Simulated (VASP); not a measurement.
# CsCl (Pm-3m) in VASP: single point with PBE

Aim: the single point of CsCl with PBE.

All numbers are computed with VASP 6.6.1; they aren't measurements. Logs are shortened: lines on timing, memory, paths and dates and some standing lists are left out, and cuts for length are marked.

### Step 1. The cell of the first run

Symmetry: Pm-3m, No. 221, cubic system. Conventional cell: a = 4.203 Å, b = 4.203 Å, c = 4.203 Å, α = 90.00°, β = 90.00°, γ = 90.00°. Cs (site symmetry m-3m) has 8 Cl at 3.64 Å and 6 Cs at 4.20 Å within 4.8 Å. Within 4.8 Å of Cl (site symmetry m-3m) lie 8 Cs at 3.64 Å and 6 Cl at 4.20 Å.

### Step 2. Single point, PBE

INCAR

```
SYSTEM = CsCl
PREC = Accurate
ENCUT = 500
EDIFF = 1E-6
ISMEAR = 0
SIGMA = 0.01
LREAL = Auto
LASPH = .True.
NELM = 120
ALGO = Normal
ISIF = 2
LWAVE = .False.
LCHARG = .False.
GGA = PE
NBANDS = 150
GGA_COMPAT = .False.
```

KPOINTS

```
regular mesh
0
Gamma
  2 2 2
  0 0 0
```

POSCAR

```
CsCl
1.0
    0.0000000000     -8.4058580770      8.4058580770
   -8.4058580770      0.0000000000      8.4058580770
   -8.4058580770     -8.4058580770      0.0000000000
Cs Cl
16 16
Direct
    0.7500000000      0.2500000000      0.2500000000
    0.2500000000      0.2500000000      0.2500000000
    0.7500000000      0.7500000000      0.2500000000
    0.2500000000      0.7500000000      0.2500000000
    0.5000000000      0.0000000000      0.0000000000
    0.7500000000      0.2500000000      0.7500000000
    0.0000000000      0.0000000000      0.0000000000
    0.2500000000      0.2500000000      0.7500000000
    0.5000000000      0.5000000000      0.0000000000
    0.7500000000      0.7500000000      0.7500000000
    0.0000000000      0.5000000000      0.0000000000
    0.2500000000      0.7500000000      0.7500000000
    0.5000000000      0.0000000000      0.5000000000
    0.0000000000      0.0000000000      0.5000000000
    0.5000000000      0.5000000000      0.5000000000
    0.0000000000      0.5000000000      0.5000000000
    0.8750000000      0.8750000000      0.3750000000
    0.3750000000      0.8750000000      0.3750000000
    0.8750000000      0.3750000000      0.3750000000
    0.3750000000      0.3750000000      0.3750000000
    0.6250000000      0.6250000000      0.1250000000
    0.8750000000      0.8750000000      0.8750000000
    0.1250000000      0.6250000000      0.1250000000
    0.3750000000      0.8750000000      0.8750000000
    0.6250000000      0.1250000000      0.1250000000
    0.8750000000      0.3750000000      0.8750000000
    0.1250000000      0.1250000000      0.1250000000
    0.3750000000      0.3750000000      0.8750000000
    0.6250000000      0.6250000000      0.6250000000
    0.1250000000      0.6250000000      0.6250000000
    0.6250000000      0.1250000000      0.6250000000
    0.1250000000      0.1250000000      0.6250000000
```

Potentials or basis: VASP PAW PBE potentials, release 64 (Cs_sv, Cl).

The run is started by

```
$ cat potpaw_PBE.64/Cs_sv/POTCAR potpaw_PBE.64/Cl/POTCAR > POTCAR
$ mpirun -np 1 vasp_std > vasp.out
```

OUTCAR:

```text
SYSTEM = CsCl
   PREC = Accurate
   ENCUT = 500
   EDIFF = 1E-6
   ISMEAR = 0
   LREAL = Auto
   LASPH = .True.
   NELM = 120
   ISIF = 2
   GGA = PE

 ion  position               nearest neighbor table
   1  0.750  0.250  0.250-
   2  0.250  0.250  0.250-
   3  0.750  0.750  0.250-
   4  0.250  0.750  0.250-
   5  0.500  0.000  0.000-
   6  0.750  0.250  0.750-
[... 24 lines left out ...]
  31  0.625  0.125  0.625-
  32  0.125  0.125  0.625-

  LATTYP: Found a face centered cubic cell.
 ALAT       =    16.8117161540

  Lattice vectors:

 A1 = (   0.0000000000,  -8.4058580770,   8.4058580770)
 A2 = (  -8.4058580770,   0.0000000000,   8.4058580770)
 A3 = (  -8.4058580770,  -8.4058580770,   0.0000000000)

Analysis of symmetry for initial positions (statically):
=====================================================================
 Subroutine PRICEL returns following result:

  LATTYP: Found a simple cubic cell.
 ALAT       =     4.2029290385

  Lattice vectors:

 A1 = (   4.2029290385,   0.0000000000,   0.0000000000)
 A2 = (   0.0000000000,   0.0000000000,   4.2029290385)
 A3 = (   0.0000000000,  -4.2029290385,   0.0000000000)

  16 primitive cells build up your supercell.

 Routine SETGRP: Setting up the symmetry group for a
 face centered cubic supercell.

 Subroutine GETGRP returns: Found 48 space group operations
 (whereof 48 operations were pure point group operations)
 out of a pool of 48 trial point group operations.

The static configuration has the point symmetry O_h .

Analysis of symmetry for dynamics (positions and initial velocities):
=====================================================================
 Subroutine PRICEL returns following result:

  LATTYP: Found a simple cubic cell.
 ALAT       =     4.2029290385

  Lattice vectors:

 A1 = (   4.2029290385,   0.0000000000,   0.0000000000)
 A2 = (   0.0000000000,   0.0000000000,   4.2029290385)
 A3 = (   0.0000000000,  -4.2029290385,   0.0000000000)

  16 primitive cells build up your supercell.

 Routine SETGRP: Setting up the symmetry group for a
 face centered cubic supercell.

 Subroutine GETGRP returns: Found 48 space group operations
 (whereof 48 operations were pure point group operations)
 out of a pool of 48 trial point group operations.

The dynamic configuration has the point symmetry O_h .

 Subroutine INISYM returns: Found 48 space group operations
 (whereof 48 operations are pure point group operations),
 and found    16 'primitive' translations

----------------------------------------------------------------------------------------

                                     Primitive cell

  volume of cell :      74.2431

  direct lattice vectors                    reciprocal lattice vectors
     4.202929038  0.000000000  0.000000000     0.237929309  0.000000000  0.000000000
     0.000000000  0.000000000  4.202929038     0.000000000  0.000000000  0.237929309
     0.000000000 -4.202929038  0.000000000     0.000000000 -0.237929309  0.000000000

  length of vectors
     4.202929038  4.202929038  4.202929038     0.237929309  0.237929309  0.237929309

  position of ions in fractional coordinates (direct lattice)
     0.000000000  0.000000000  0.000000000
     0.500000000  0.500000000  0.500000000

  ion indices of the primitive-cell ions
   primitive index   ion index
                 1           1
                 2          19

----------------------------------------------------------------------------------------

 KPOINTS: regular mesh

Automatic generation of k-mesh.
 Grid dimensions read from file:
 generate k-points for:    2    2    2

 Generating k-lattice:

  Cartesian coordinates                     Fractional coordinates (reciprocal lattice)
     0.029741164 -0.029741164  0.029741164     0.500000000  0.000000000  0.000000000
    -0.029741164  0.029741164  0.029741164     0.000000000  0.500000000  0.000000000
    -0.029741164 -0.029741164 -0.029741164     0.000000000  0.000000000  0.500000000

  Length of vectors
     0.051513206  0.051513206  0.051513206

  Shift w.r.t. Gamma in fractional coordinates (k-lattice)
     0.000000000  0.000000000  0.000000000

 Subroutine IBZKPT returns following result:
 ===========================================

 Found      3 irreducible k-points:

 Following reciprocal coordinates:
            Coordinates               Weight
  0.000000  0.000000  0.000000      1.000000
  0.500000  0.000000  0.000000      4.000000
  0.500000  0.500000  0.000000      3.000000
   k-points           NKPTS =      3   k-points in BZ     NKDIM =      3   number of bands    NBANDS=    150
   number of dos      NEDOS =    301   number of ions     NIONS =     32
   total plane-waves  NPLWV = 729000
   dimension x,y,z NGX =    90 NGY =   90 NGZ =   90
   dimension x,y,z NGXF=   180 NGYF=  180 NGZF=  180
   ions per type =              16  16
   NGX,Y,Z   is equivalent  to a cutoff of  12.59, 12.59, 12.59 a.u.
   NGXF,Y,Z  is equivalent  to a cutoff of  25.17, 25.17, 25.17 a.u.
 SYSTEM =  CsCl
   PREC   = accura    normal or accurate (medium, high low for compatibility)
   ISTART =      0    job   : 0-new  1-cont  2-samecut
   ICHARG =      2    charge: 1-file 2-atom 10-const
   ISPIN  =      1    spin polarized calculation?
   LNONCOLLINEAR =      F non collinear calculations
   LSORBIT =      F    spin-orbit coupling
   LASPH  =      T    aspherical Exc in radial PAW
   ENCUT  =  500.0 eV  36.75 Ry    6.06 a.u.  21.67 21.67 21.67*2*pi/ulx,y,z
   NELM   =    120;   NELMIN=  2; NELMDL= -5     # of ELM steps
   EDIFF  = 0.1E-05   stopping-criterion for ELM
   LREAL  =      T    real-space projection
   EDIFFG = 0.1E-04   stopping-criterion for IOM
   NSW    =      0    number of steps for IOM
   IBRION =     -1    ionic relax: 0-MD 1-quasi-New 2-CG
   NFREE  =      0    steps in history (QN), initial steepest desc. (CG)
   ISIF   =      2    stress and relaxation
   ISYM   =      2    0-nonsym 1-usesym 2-fastsym
   POTIM  = 0.5000    time-step for ionic-motion
   TEBEG  =    0.0;   TEEND  =   0.0 temperature during run
   PSTRESS=    0.0 pullay stress
   NELECT =     256.0000    total number of electrons
   NUPDOWN=      -1.0000    fix difference up-down
   EMIN   =  10.00;   EMAX   =-10.00  energy-range for DOS
   EFERMI =   0.00;   METHOD = LEGACY
   ISMEAR =     0;   SIGMA  =   0.01  broadening in eV -4-tet -1-fermi 0-gaus
   EFERMI_NEDOS =   21; number of points for ismear=-14 and -15
   IALGO  =     38    algorithm
   IMIX   =      4    mixing-type and parameters
     AMIX     =   0.40;   BMIX     =  1.00
     AMIX_MAG =   1.60;   BMIX_MAG =  1.00
  volume/ion in A,a.u.               =      37.12       250.51
  Fermi-wavevector in a.u.,A,eV,Ry     =   0.981513  1.854791 13.107417  0.963368
  Thomas-Fermi vector in A             =   2.112525
   LORBIT       =      0    0 simple, 1 ext, 2 COOP (PROOUT), +10 PAW based schemes
   GGA     = PE    functional components
   LHFCALC =     F    Hartree Fock is set to
   AEXX    =    0.0000 exact exchange contribution
   IVDW    =     0    specifies the selected vdW correction
   LEPSILON=     F    determine dielectric tensor
   LRPA    =     F    only Hartree local field effects (RPA)
 non-spin polarized calculation
 Gauss-broadening in eV      SIGMA  =   0.01
  energy-cutoff  :      500.00
  volume of cell :     1187.89
 maximum number of plane-waves:     30347
 NGX is ok and might be reduce to    90

 number of electron     255.9999990 magnetization

 Free energy of the ion-electron system (eV)
  ---------------------------------------------------
  ext. energy  EPLUGINS =         0.00000000
  ---------------------------------------------------
  free energy    TOTEN  =      -104.66384813 eV

  energy without entropy =     -104.66384813  energy(sigma->0) =     -104.66384813

 E-fermi :  -0.5537     XC(G=0):  -7.9962

 val. band max:       -0.6062838606   @ k =   0.0000   0.0000   0.0000
 cond. band min:       4.4012215465   @ k =   0.0000   0.0000   0.0000
 fundamental gap:      5.0075054071
 Fermi energy:        -0.5537087078

 k-point     1 :       0.0000    0.0000    0.0000
  band No.  band energies     occupation
      1     -20.0719      2.00000
      2     -20.0079      2.00000
      3     -20.0079      2.00000
      4     -20.0079      2.00000
      5     -19.9820      2.00000
      6     -19.9820      2.00000
[... 132 lines left out ...]
    139       5.7732      0.00000
    140       5.7732      0.00000

 k-point     2 :       0.5000    0.0000    0.0000
  band No.  band energies     occupation
      1     -20.0447      2.00000
      2     -20.0447      2.00000
      3     -20.0010      2.00000
      4     -20.0010      2.00000
      5     -20.0010      2.00000
      6     -20.0010      2.00000
[... 132 lines left out ...]
    139       5.8650      0.00000
    140       5.8650      0.00000

 k-point     3 :       0.5000    0.5000    0.0000
  band No.  band energies     occupation
      1     -20.0402      2.00000
      2     -20.0402      2.00000
      3     -20.0104      2.00000
      4     -20.0104      2.00000
      5     -20.0104      2.00000
      6     -20.0104      2.00000
[... 132 lines left out ...]
    139       5.7293      0.00000
    140       5.7293      0.00000
 [bands above 140 left out]

------------------------ aborting loop because EDIFF is reached ----------------------------------------

  FORCE on cell =-STRESS in cart. coord.  units (eV):
  Direction    XX          YY          ZZ          XY          YZ          ZX
  --------------------------------------------------------------------------------------
  -------------------------------------------------------------------------------------
  Total        0.3362256      0.3362256      0.3362256     -0.0000000     -0.0000000     -0.0000000
  in kB        0.4534873      0.4534873      0.4534873     -0.0000000     -0.0000000     -0.0000000
  external PRESSURE =       0.4534873 kB  Pullay stress =       0.0000000 kB

 VOLUME and BASIS-vectors are now :
 -----------------------------------------------------------------------------
  energy-cutoff  :      500.00
  volume of cell :     1187.89
      direct lattice vectors                 reciprocal lattice vectors
     0.000000000 -8.405858077  8.405858077     0.059482327 -0.059482327  0.059482327
    -8.405858077  0.000000000  8.405858077    -0.059482327  0.059482327  0.059482327
    -8.405858077 -8.405858077  0.000000000    -0.059482327 -0.059482327 -0.059482327

 POSITION                                       TOTAL-FORCE (eV/Angst)
 -----------------------------------------------------------------------------------
     -4.20293     -8.40586      8.40586        -0.000000     -0.000000      0.000000
     -4.20293     -4.20293      4.20293         0.000000      0.000000     -0.000000
     -8.40586     -8.40586     12.60879         0.000000     -0.000000      0.000000
     -8.40586     -4.20293      8.40586        -0.000000      0.000000     -0.000000
      0.00000     -4.20293      4.20293        -0.000000      0.000000     -0.000000
     -8.40586    -12.60879      8.40586        -0.000000     -0.000000      0.000000
[... 24 lines left out ...]
     -6.30439    -10.50732      6.30439         0.000000     -0.000000     -0.000000
     -6.30439     -6.30439      2.10146         0.000000      0.000000      0.000000
 -----------------------------------------------------------------------------------
    total drift:                               -0.000000     -0.000000      0.000000

  FREE ENERGIE OF THE ION-ELECTRON SYSTEM (eV)
  ---------------------------------------------------
  free  energy   TOTEN  =      -104.6638481330 eV

  energy  without entropy=     -104.6638481330  energy(sigma->0) =     -104.66384813
```

Wall time 29 min (1 thread of AMD EPYC 7R43 (Zen 3), shared host); peak memory 1.4 GiB.

What came out:

```
Free energy            : -104.6638 eV
Pressure               : 0.0 GPa
Band gap on the k mesh : 5.01 eV
```

Levels at points of the mesh, in eV from the valence-band top:
```csv
k point,band 126,band 127,band 128,band 129,band 130,band 131
"(0.00, 0.00, 0.00)",0.00,0.00,0.00,5.01,5.44,5.44
"(0.50, 0.00, 0.00)",-0.11,-0.11,-0.11,5.90,5.90,6.07
"(0.50, 0.50, 0.00)",-0.09,-0.09,-0.09,5.81,5.81,6.15
```

Caveat: spin-orbit coupling is left out, which moves the levels of the heavy elements.
